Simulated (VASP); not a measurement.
# HfN (Fm-3m) in VASP: notebook

Aim: see how the results for HfN move with the level of theory and the settings. Levels: PBEsol, r2SCAN. Tasks: relaxation of cell and atoms.

Program: VASP 6.6.1. These are calculated values, not measurements. Logs are shortened: lines on timing, memory, paths and dates and some standing lists are left out, and cuts for length are marked.

## Step 1: The cell of the first run

Symmetry: Fm-3m, No. 225, cubic system. Conventional cell: a = 4.512 Å, b = 4.512 Å, c = 4.512 Å, α = 90.00°, β = 90.00°, γ = 90.00°. Hf (site symmetry m-3m) has 6 N at 2.26 Å within 3.0 Å. N (site symmetry m-3m) has 6 Hf at 2.26 Å within 3.0 Å.

## Step 2: Relaxation of cell and atoms, PBEsol, target pressure 20 GPa, at which the enthalpy is minimised

The input, INCAR:

```
SYSTEM = HfN
PREC = Accurate
ENCUT = 600
EDIFF = 1E-7
ISMEAR = -1
SIGMA = 0.05
LREAL = .False.
LASPH = .True.
NELM = 120
ALGO = Normal
ISIF = 3
LWAVE = .False.
LCHARG = .False.
GGA = PS
IBRION = 2
NSW = 80
EDIFFG = -0.005
PSTRESS = 200.0
GGA_COMPAT = .False.
NELMIN = 4
```

The input, KPOINTS:

```
Automatic mesh
0
Gamma
  10 10 10
  0 0 0
```

The input, POSCAR:

```
HfN
1.0
    0.0000000000      2.2560000000      2.2560000000
    2.2560000000      0.0000000000      2.2560000000
    2.2560000000      2.2560000000      0.0000000000
Hf N
1 1
Direct
    0.0000000000      0.0000000000      0.0000000000
    0.5000000000      0.5000000000      0.5000000000
```

Potentials or basis: VASP PAW PBE potentials, release 64 (Hf_pv, N).

On the command line:

```console
$ cat potpaw_PBE.64/Hf_pv/POTCAR potpaw_PBE.64/N/POTCAR > POTCAR
$ mpirun -np 1 vasp_std > vasp.out
```

OUTCAR:

```text
SYSTEM = HfN
   PREC = Accurate
   ENCUT = 600
   EDIFF = 1E-7
   ISMEAR = -1
   LREAL = .False.
   LASPH = .True.
   NELM = 120
   ISIF = 3
   GGA = PS
   IBRION = 2
   NSW = 80
   EDIFFG = -0.005
   PSTRESS = 200.0
   NELMIN = 4

 ion  position               nearest neighbor table
   1  0.000  0.000  0.000-   2 2.26   2 2.26   2 2.26   2 2.26   2 2.26   2 2.26
   2  0.500  0.500  0.500-   1 2.26   1 2.26   1 2.26   1 2.26   1 2.26   1 2.26

  LATTYP: Found a face centered cubic cell.
 ALAT       =     4.5120000000

  Lattice vectors:

 A1 = (   0.0000000000,   2.2560000000,   2.2560000000)
 A2 = (   2.2560000000,   0.0000000000,   2.2560000000)
 A3 = (   2.2560000000,   2.2560000000,   0.0000000000)

Analysis of symmetry for initial positions (statically):
=====================================================================
 Subroutine PRICEL returns:
 Original cell was already a primitive cell.

 Routine SETGRP: Setting up the symmetry group for a
 face centered cubic supercell.

 Subroutine GETGRP returns: Found 48 space group operations
 (whereof 48 operations were pure point group operations)
 out of a pool of 48 trial point group operations.

The static configuration has the point symmetry O_h .

Analysis of symmetry for dynamics (positions and initial velocities):
=====================================================================
 Subroutine PRICEL returns:
 Original cell was already a primitive cell.

 Routine SETGRP: Setting up the symmetry group for a
 face centered cubic supercell.

 Subroutine GETGRP returns: Found 48 space group operations
 (whereof 48 operations were pure point group operations)
 out of a pool of 48 trial point group operations.

The dynamic configuration has the point symmetry O_h .

 Subroutine INISYM returns: Found 48 space group operations
 (whereof 48 operations are pure point group operations),
 and found     1 'primitive' translations

----------------------------------------------------------------------------------------

                                     Primitive cell

  volume of cell :      22.9640

  direct lattice vectors                    reciprocal lattice vectors
     0.000000000  2.256000000  2.256000000    -0.221631206  0.221631206  0.221631206
     2.256000000  0.000000000  2.256000000     0.221631206 -0.221631206  0.221631206
     2.256000000  2.256000000  0.000000000     0.221631206  0.221631206 -0.221631206

  length of vectors
     3.190465797  3.190465797  3.190465797     0.383876509  0.383876509  0.383876509

  position of ions in fractional coordinates (direct lattice)
     0.000000000  0.000000000  0.000000000
     0.500000000  0.500000000  0.500000000

  ion indices of the primitive-cell ions
   primitive index   ion index
                 1           1
                 2           2

----------------------------------------------------------------------------------------

 KPOINTS: Automatic mesh

Automatic generation of k-mesh.
 Grid dimensions read from file:
 generate k-points for:   10   10   10

 Generating k-lattice:

  Cartesian coordinates                     Fractional coordinates (reciprocal lattice)
    -0.022163121  0.022163121  0.022163121     0.100000000  0.000000000  0.000000000
     0.022163121 -0.022163121  0.022163121     0.000000000  0.100000000  0.000000000
     0.022163121  0.022163121 -0.022163121     0.000000000  0.000000000  0.100000000

  Length of vectors
     0.038387651  0.038387651  0.038387651

  Shift w.r.t. Gamma in fractional coordinates (k-lattice)
     0.000000000  0.000000000  0.000000000

 Subroutine IBZKPT returns following result:
 ===========================================

 Found     47 irreducible k-points:

 Following reciprocal coordinates:
            Coordinates               Weight
  0.000000  0.000000  0.000000      1.000000
  0.100000  0.000000  0.000000      8.000000
  0.200000  0.000000  0.000000      8.000000
  0.300000  0.000000  0.000000      8.000000
  0.400000  0.000000  0.000000      8.000000
  0.500000  0.000000  0.000000      4.000000
[... 16 lines left out ...]
  0.300000  0.300000  0.000000      6.000000
  0.400000  0.300000  0.000000     24.000000
 [... further k-points ...]
   k-points           NKPTS =     47   k-points in BZ     NKDIM =     47   number of bands    NBANDS=     11
   number of dos      NEDOS =    301   number of ions     NIONS =      2
   total plane-waves  NPLWV =  21952
   dimension x,y,z NGX =    28 NGY =   28 NGZ =   28
   dimension x,y,z NGXF=    56 NGYF=   56 NGZF=   56
   ions per type =               1   1
   NGX,Y,Z   is equivalent  to a cutoff of  14.59, 14.59, 14.59 a.u.
   NGXF,Y,Z  is equivalent  to a cutoff of  29.18, 29.18, 29.18 a.u.
 SYSTEM =  HfN
   PREC   = accura    normal or accurate (medium, high low for compatibility)
   ISTART =      0    job   : 0-new  1-cont  2-samecut
   ICHARG =      2    charge: 1-file 2-atom 10-const
   ISPIN  =      1    spin polarized calculation?
   LNONCOLLINEAR =      F non collinear calculations
   LSORBIT =      F    spin-orbit coupling
   LASPH  =      T    aspherical Exc in radial PAW
   ENCUT  =  600.0 eV  44.10 Ry    6.64 a.u.   6.37  6.37  6.37*2*pi/ulx,y,z
   NELM   =    120;   NELMIN=  4; NELMDL= -5     # of ELM steps
   EDIFF  = 0.1E-06   stopping-criterion for ELM
   LREAL  =      F    real-space projection
   EDIFFG = -.5E-02   stopping-criterion for IOM
   NSW    =     80    number of steps for IOM
   IBRION =      2    ionic relax: 0-MD 1-quasi-New 2-CG
   NFREE  =      1    steps in history (QN), initial steepest desc. (CG)
   ISIF   =      3    stress and relaxation
   ISYM   =      2    0-nonsym 1-usesym 2-fastsym
   POTIM  = 0.5000    time-step for ionic-motion
   TEBEG  =    0.0;   TEEND  =   0.0 temperature during run
   PSTRESS=  200.0 pullay stress
   NELECT =      15.0000    total number of electrons
   NUPDOWN=      -1.0000    fix difference up-down
   EMIN   =  10.00;   EMAX   =-10.00  energy-range for DOS
   EFERMI =   0.00;   METHOD = LEGACY
   ISMEAR =    -1;   SIGMA  =   0.05  broadening in eV -4-tet -1-fermi 0-gaus
   EFERMI_NEDOS =   21; number of points for ismear=-14 and -15
   IALGO  =     38    algorithm
   IMIX   =      4    mixing-type and parameters
     AMIX     =   0.40;   BMIX     =  1.00
     AMIX_MAG =   1.60;   BMIX_MAG =  1.00
  volume/ion in A,a.u.               =      11.48        77.48
  Fermi-wavevector in a.u.,A,eV,Ry     =   1.420440  2.684242 27.451783  2.017649
  Thomas-Fermi vector in A             =   2.541355
   LORBIT       =      0    0 simple, 1 ext, 2 COOP (PROOUT), +10 PAW based schemes
   GGA     = PS    functional components
   LHFCALC =     F    Hartree Fock is set to
   AEXX    =    0.0000 exact exchange contribution
   IVDW    =     0    specifies the selected vdW correction
   LEPSILON=     F    determine dielectric tensor
   LRPA    =     F    only Hartree local field effects (RPA)
 conjugate gradient relaxation of ions
 non-spin polarized calculation
  energy-cutoff  :      600.00
  volume of cell :       22.96
 maximum number of plane-waves:       785
 NGX is ok and might be reduce to    28

--------------------------------------- Ionic step        1  -------------------------------------------

 number of electron      15.0000002 magnetization

 Free energy of the ion-electron system (eV)
  ---------------------------------------------------
  ext. energy  EPLUGINS =         0.00000000
  ---------------------------------------------------
  free energy    TOTEN  =       -22.98728727 eV

  energy without entropy =      -22.98087626  energy(sigma->0) =      -22.98408177

------------------------ aborting loop because EDIFF is reached ----------------------------------------

  FORCE on cell =-STRESS in cart. coord.  units (eV):
  Direction    XX          YY          ZZ          XY          YZ          ZX
  --------------------------------------------------------------------------------------
  -------------------------------------------------------------------------------------
  Total       -0.5990693     -0.5990693     -0.5990693      0.0000000      0.0000000      0.0000000
  in kB      -41.7965448    -41.7965448    -41.7965448      0.0000000      0.0000000      0.0000000
  external PRESSURE =    -241.7965448 kB  Pullay stress =     200.0000000 kB
[... 23 lines left out ...]
  enthalpy is  TOTEN    =       -20.1206899224 eV   P V=        2.8665973487

--------------------------------------- Ionic step        2  -------------------------------------------

 number of electron      15.0000000 magnetization

 E-fermi :  10.7596     XC(G=0): -14.3402

 val. band max:       10.7535480266   @ k =  -0.3000   0.5000   0.2000
 cond. band min:      10.8840340020   @ k =  -0.4000   0.4000   0.2000
 fundamental gap:      0.1304859754
 Fermi energy:        10.7595694598

 k-point     1 :       0.0000    0.0000    0.0000
  band No.  band energies     occupation
      1     -19.2301      2.00000
      2     -19.2301      2.00000
      3     -19.2301      2.00000
      4      -8.2259      2.00000
      5       7.5082      2.00000
      6       7.5082      2.00000
      7       7.5082      2.00000
      8      10.1245      1.99999
      9      10.1245      1.99999
     10      10.1245      1.99999
     11      13.3573      0.00000
[... 309 lines left out ...]
 k-point    24 :       0.4000    0.3000    0.0000
  band No.  band energies     occupation
      1     -20.9535      2.00000
      2     -19.8931      2.00000
      3     -19.8129      2.00000
      4      -6.4049      2.00000
      5       3.7026      2.00000
      6       5.4772      2.00000
      7       6.3538      2.00000
      8       7.6384      2.00000
      9      16.4122      0.00000
     10      17.2923      0.00000
     11      17.4496      0.00000

 [... further k-points ...]

------------------------ aborting loop because EDIFF is reached ----------------------------------------

  FORCE on cell =-STRESS in cart. coord.  units (eV):
  Direction    XX          YY          ZZ          XY          YZ          ZX
  --------------------------------------------------------------------------------------
  -------------------------------------------------------------------------------------
  Total       13.5638625     13.5638625     13.5638625      0.0000000     -0.0000000      0.0000000
  in kB     1229.6639275   1229.6639275   1229.6639275      0.0000000     -0.0000000      0.0000000
  external PRESSURE =    1029.6639275 kB  Pullay stress =     200.0000000 kB
[... 175 lines left out ...]
  enthalpy is  TOTEN    =       -20.2540066019 eV   P V=        2.6621010276

--------------------------------------- Ionic step        7  -------------------------------------------

 number of electron      14.9999999 magnetization

 Free energy of the ion-electron system (eV)
  ---------------------------------------------------
  ext. energy  EPLUGINS =         0.00000000
  ---------------------------------------------------
  free energy    TOTEN  =       -22.91363790 eV

  energy without entropy =      -22.90759278  energy(sigma->0) =      -22.91061534

 E-fermi :   8.9484     XC(G=0): -13.3115

 val. band max:        8.9091488602   @ k =  -0.4000   0.3000   0.0000
 cond. band min:       8.9567980294   @ k =  -0.1000   0.1000   0.0000
 fundamental gap:      0.0476491692
 Fermi energy:         8.9484027880

 k-point     1 :       0.0000    0.0000    0.0000
  band No.  band energies     occupation
      1     -21.8223      2.00000
      2     -21.8223      2.00000
      3     -21.8223      2.00000
      4      -8.9963      2.00000
      5       5.8388      2.00000
      6       5.8388      2.00000
      7       5.8388      2.00000
      8       8.4935      1.99978
      9       8.4935      1.99978
     10       8.4935      1.99978
     11      11.0557      0.00000
[... 309 lines left out ...]
 k-point    24 :       0.4000    0.3000    0.0000
  band No.  band energies     occupation
      1     -22.7316      2.00000
      2     -22.1754      2.00000
      3     -22.1355      2.00000
      4      -7.4409      2.00000
      5       2.1298      2.00000
      6       4.1245      2.00000
      7       4.6976      2.00000
      8       6.2362      2.00000
      9      13.4312      0.00000
     10      14.0704      0.00000
     11      14.2125      0.00000

 [... further k-points ...]

------------------------ aborting loop because EDIFF is reached ----------------------------------------

  FORCE on cell =-STRESS in cart. coord.  units (eV):
  Direction    XX          YY          ZZ          XY          YZ          ZX
  --------------------------------------------------------------------------------------
  -------------------------------------------------------------------------------------
  Total        2.6607605      2.6607605      2.6607605     -0.0000000      0.0000000      0.0000000
  in kB      200.0865470    200.0865470    200.0865470     -0.0000000      0.0000000      0.0000000
  external PRESSURE =       0.0865470 kB  Pullay stress =     200.0000000 kB
[... 17 lines left out ...]
  FREE ENERGIE OF THE ION-ELECTRON SYSTEM (eV)
  ---------------------------------------------------
  free  energy   TOTEN  =       -22.9136378990 eV

  energy  without entropy=      -22.9075927809  energy(sigma->0) =      -22.91061534

  enthalpy is  TOTEN    =       -20.2540283209 eV   P V=        2.6596095781

 reached required accuracy - stopping structural energy minimisation
```

Wall time 1.8 min (1 thread of Intel Xeon 8259CL, shared host); peak memory 0.18 GiB.

What came out:

```yaml
Free_energy: -22.9136 eV
Relaxed_volume: 10.65 Å³/atom
Relaxed_cell: a = 3.112 Å, b = 3.112 Å, c = 3.112 Å, α = 60.00°, β = 60.00°, γ = 60.00°
Space_group_after_relaxing_to_0.1_Å: Fm-3m (No. 225)
Energy_change_on_relaxing_the_run_minimises_the_enthalpy: +36.8 meV/atom
Ionic_steps: 7
Pressure_after_relaxing: 20.0 GPa
Band_gap_on_the_k_mesh: zero (an odd number of electrons rules out a gap without spin polarisation)
```

Step by step:
```tsv
step	energy change (eV)	largest force (eV/Å)	pressure (GPa)	volume (Å³)
1	0.0000	0.0000	-4.18	22.96
2	1.5232	0.0000	122.97	17.67
3	0.0603	0.0000	18.05	21.42
4	0.0708	0.0000	19.60	21.33
5	0.0747	0.0000	20.16	21.30
6	0.0712	0.0000	19.66	21.33
7	0.0736	0.0000	20.01	21.31
```

Final structure:
```
CELL_PARAMETERS angstrom
0.00000 2.20034 2.20034
2.20034 0.00000 2.20034
2.20034 2.20034 0.00000
ATOMIC_POSITIONS crystal
Hf 0.00000 0.00000 0.00000
N 0.50000 0.50000 0.50000
```

Levels at points of the mesh, in eV from the Fermi level:
```csv
k point,band 4,band 5,band 6,band 7,band 8,band 9,band 10,band 11
"(0.00, 0.00, 0.00)",-17.94,-3.11,-3.11,-3.11,-0.45,-0.45,-0.45,2.11
"(0.50, 0.00, 0.00)",-14.68,-9.41,-6.62,-6.62,3.64,4.10,4.10,4.81
"(0.50, 0.50, 0.00)",-16.82,-5.37,-4.25,-3.72,-3.72,4.50,6.16,6.16
```

Caveat: the cell is relaxed towards a set pressure, so the run minimises the enthalpy, not the energy; the PAW data sets were made with another functional, which shifts forces and pressure a little; spin-orbit coupling is left out, which moves the levels of the heavy elements; an odd number of electrons without spin polarisation forces a metal; a magnetic or distorted state may lie lower.

## Step 3: Relaxation of cell and atoms, PBEsol, target pressure 30 GPa, at which the enthalpy is minimised

The input, INCAR:

```
SYSTEM = HfN
PREC     = Accurate       ! precision mode
ENCUT    = 600            ! plane-wave cutoff, eV
EDIFF    = 1E-7           ! SCF threshold, eV
ISMEAR   = -1             ! smearing method
SIGMA    = 0.05           ! smearing width, eV
LREAL    = .False.        ! projectors in reciprocal space
LASPH    = .True.         ! aspherical terms in the spheres
NELM     = 120            ! most SCF steps
ALGO     = Normal         ! electronic algorithm
ISIF     = 3              ! what is computed and relaxed
LWAVE    = .False.        ! write WAVECAR
LCHARG   = .False.        ! write CHGCAR
GGA      = PS             ! functional
IBRION   = 2              ! ionic algorithm
NSW      = 80             ! ionic steps
EDIFFG   = -0.005         ! ionic threshold
PSTRESS  = 300.0        
GGA_COMPAT= .False.      
NELMIN   = 4
```

The input, KPOINTS:

```
regular mesh
0
Gamma
  10 10 10
  0 0 0
```

POSCAR is that of step 2.

Potentials or basis: VASP PAW PBE potentials, release 64 (Hf_pv, N).

On the command line:

```console
$ cat potpaw_PBE.64/Hf_pv/POTCAR potpaw_PBE.64/N/POTCAR > POTCAR
$ mpirun -np 1 vasp_std > vasp.out
```

It took 94 s on 1 thread of Intel Xeon 8259CL, shared host; peak memory 0.18 GiB.

It converged, with:

- Free energy: -22.8311 eV
- Relaxed volume: 10.39 Å³/atom
- Relaxed cell: a = 3.086 Å, b = 3.086 Å, c = 3.086 Å, α = 60.00°, β = 60.00°, γ = 60.00°
- Space group after relaxing (to 0.1 Å): Fm-3m (No. 225)
- Energy change on relaxing (the run minimises the enthalpy): +78.1 meV/atom
- Ionic steps: 5
- Pressure after relaxing: 30.0 GPa
- Band gap on the k mesh: zero (an odd number of electrons rules out a gap without spin polarisation)

The path:
| step | energy change (eV) | largest force (eV/Å) | pressure (GPa) | volume (Å³) |
| --- | --- | --- | --- | --- |
| 1 | 0.0000 | 0.0000 | -4.18 | 22.96 |
| 2 | 3.5930 | 0.0000 | 230.50 | 15.75 |
| 3 | 0.1169 | 0.0000 | 25.58 | 21.00 |
| 4 | 0.1447 | 0.0000 | 28.76 | 20.84 |
| 5 | 0.1562 | 0.0000 | 30.01 | 20.77 |

Final structure:
```
Hf N
1.0
     0.00000    2.18190    2.18190
     2.18190    0.00000    2.18190
     2.18190    2.18190    0.00000
Hf N
1 1
Cartesian
  0.0000 0.0000 0.0000
  2.1819 2.1819 2.1819
```

Levels at points of the mesh, in eV from the Fermi level:
| k point | band 5 | band 6 | band 7 | band 8 | band 9 | band 10 | band 11 |
| --- | --- | --- | --- | --- | --- | --- | --- |
| (0.00, 0.00, 0.00) | -3.13 | -3.13 | -3.13 | -0.47 | -0.47 | -0.47 | 2.17 |
| (0.50, 0.00, 0.00) | -9.56 | -6.76 | -6.76 | 3.76 | 4.24 | 4.24 | 4.95 |
| (0.50, 0.50, 0.00) | -5.34 | -4.37 | -3.72 | -3.72 | 4.65 | 6.37 | 6.37 |

Caveat: the cell is relaxed towards a set pressure, so the run minimises the enthalpy, not the energy; the PAW data sets were made with another functional, which shifts forces and pressure a little; spin-orbit coupling is left out, which moves the levels of the heavy elements; an odd number of electrons without spin polarisation forces a metal; a magnetic or distorted state may lie lower.

(Part 1 of 2 ends here.)

The gap in the log of VASP goes by the Fermi energy; the results here count the filled bands.